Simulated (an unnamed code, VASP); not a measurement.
# One calculation of Al2GaP3, two programs

Contents of INCAR:

```
SYSTEM = Al2GaP3
PREC     = Accurate       ! precision mode
ENCUT    = 520            ! plane-wave cutoff, eV
EDIFF    = 1E-6           ! SCF threshold, eV
ISMEAR   = 0              ! smearing method
SIGMA    = 0.01           ! smearing width, eV
LREAL    = .FALSE.        ! projectors in reciprocal space
LASPH    = .TRUE.         ! aspherical terms in the spheres
NELM     = 60             ! most SCF steps
ALGO     = Normal         ! electronic algorithm
ISIF     = 2              ! what is computed and relaxed
LWAVE    = .FALSE.        ! write WAVECAR
LCHARG   = .FALSE.        ! write CHGCAR
GGA      = PE             ! functional
NBANDS   = 26             ! bands
```

Contents of KPOINTS:

```
regular mesh
0
G
  8 8 8
  0 0 0
```

POSCAR

```
Al2GaP3
1.0
   -1.9082483968      1.9082483968      8.0866027205
    1.9082483968     -1.9082483968      8.0866027205
    1.9082483968      1.9082483968     -8.0866027205
Al P Ga
2 3 1
Direct
    0.8333289918      0.8333289918      0.0000000000
    0.1666710082      0.1666710082      0.0000000000
    0.2500000000      0.7500000000      0.5000000000
    0.5836993242      0.0836993242      0.5000000000
    0.9163006758      0.4163006758      0.5000000000
    0.5000000000      0.5000000000      0.0000000000
```

Input for the unnamed code:

```yaml
crystal:
  lattice:
    - [-1.9082483968, 1.9082483968, 8.0866027205]
    - [1.9082483968, -1.9082483968, 8.0866027205]
    - [1.9082483968, 1.9082483968, -8.0866027205]
  atoms:
    - { symbol: Al, position: [0.8333289918, 0.8333289918, 0.0] }
    - { symbol: P, position: [0.25, 0.75, 0.5] }
    - { symbol: Al, position: [0.1666710082, 0.1666710082, 0.0] }
    - { symbol: P, position: [0.5836993242, 0.0836993242, 0.5] }
    - { symbol: Ga, position: [0.5, 0.5, 0.0] }
    - { symbol: P, position: [0.9163006758, 0.4163006758, 0.5] }
kpoints:
  mp_grid: { grid: [8, 8, 8] }
hamiltonian:
  xc: pbe
scf:
  occupations: { method: fixed }
  n_extra_bands: 5
output:
  forces: true
  stress: true
  eigenvalues: true
```

Alike in both runs: task single point; functional PBE; k mesh 8 × 8 × 8; no spin polarisation.

|  | VASP | unnamed code |
| --- | --- | --- |
| version | VASP 6.6.1 | unnamed code |
| potentials or method | VASP PAW PBE potentials, release 64 (Al, P, Ga_d) | plane waves, PAW |
| plane-wave cutoff (eV) | 520 | 420 |
| occupations | gaussian, width 0.01 eV | fixed |
| valence electrons in the cell | 34 | 34 |

```csv
,VASP,unnamed code,unnamed code less VASP
gap on the k mesh at the Fermi level (eV),1.51,1.52,+0.001
pressure (GPa),5.6,5.7,+0.10
rms of the force components (eV/Å),0.009,0.010,+0.0015
```

How long it took:

- unnamed code: 8 s of wall time on 2 threads of an Arm Neoverse V2, started by `dft run input.yaml --threads 2 --pin off --max-ram 3686MiB --backend cpu --events-out ev --progress --plain --runs-dir out`.

Each time is that of a single run on a host shared with other jobs, which can slow it. A run may also have computed things that aren't shown. The unnamed code was a development build. These times show the scale of the cost.
